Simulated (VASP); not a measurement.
Input of a VASP 6.6.1 run:

File POSCAR:

```
CmSe
1.0
    3.6199957142      0.0000000000      0.0000000000
    0.0000000000      3.6199957142      0.0000000000
    0.0000000000      0.0000000000      3.6199957142
Cm Se
1 1
Direct
    0.0000000000      0.0000000000      0.0000000000
    0.5000000000      0.5000000000      0.5000000000
```

INCAR.step1

```
SYSTEM = CmSe
ALGO = Normal ; EDIFF = 1E-4
ENCUT = 520 ; GGA = PE
ISMEAR = 0 ; ISPIN = 2
LASPH = .True. ; LCHARG = .False.
LMAXMIX = 6 ; LREAL = .False.
LWAVE = .True. ; MAGMOM = 7.97 0
NBANDS = 23 ; NELM = 150
PREC = Accurate ; SIGMA = 0.05
```

File INCAR.step2:

```
SYSTEM = CmSe
ALGO = Normal ; EDIFF = 1E-6
ENCUT = 520 ; ISIF = 2
ISMEAR = 0 ; ISPIN = 2
ISTART = 1 ; LASPH = .True.
LCHARG = .False. ; LMAXMIX = 6
LMIXTAU = .True. ; LORBIT = 11
LREAL = .False. ; LWAVE = .False.
MAGMOM = 7.97 0 ; METAGGA = R2SCAN
NBANDS = 23 ; NELM = 150
PREC = Accurate ; SIGMA = 0.05
```

File KPOINTS:

```
k-points
0
Gamma
  10 10 10
  0 0 0
```

Potentials or basis: VASP PAW PBE potentials, release 64 (Cm, Se).

Command:

```console
$ cat potpaw_PBE.64/Cm/POTCAR potpaw_PBE.64/Se/POTCAR > POTCAR
$ cp INCAR.step1 INCAR
$ mpirun -np 1 vasp_std > vasp.out
$ cp INCAR.step2 INCAR
$ mpirun -np 1 vasp_std > vasp.out
```

**Question.** Estimate the net moment.

**Answer.** 7.87 μB per cell.

**Question.** What does it give for the pressure?

**Answer.** -0.5 GPa.

**Question.** Predict the site moments.

**Answer.** Cm +7.02; Se -0.05 μB.

Caveat: the magnetic or orbital state may not be the lowest; the PAW data sets were made with another functional, which shifts forces and pressure a little.

Time and hardware: the r2SCAN single point behind this (2 atoms in its input) took 4.2 min of wall time on one MPI rank of AMD EPYC 9R45 (Zen 5). The host was shared with other jobs.
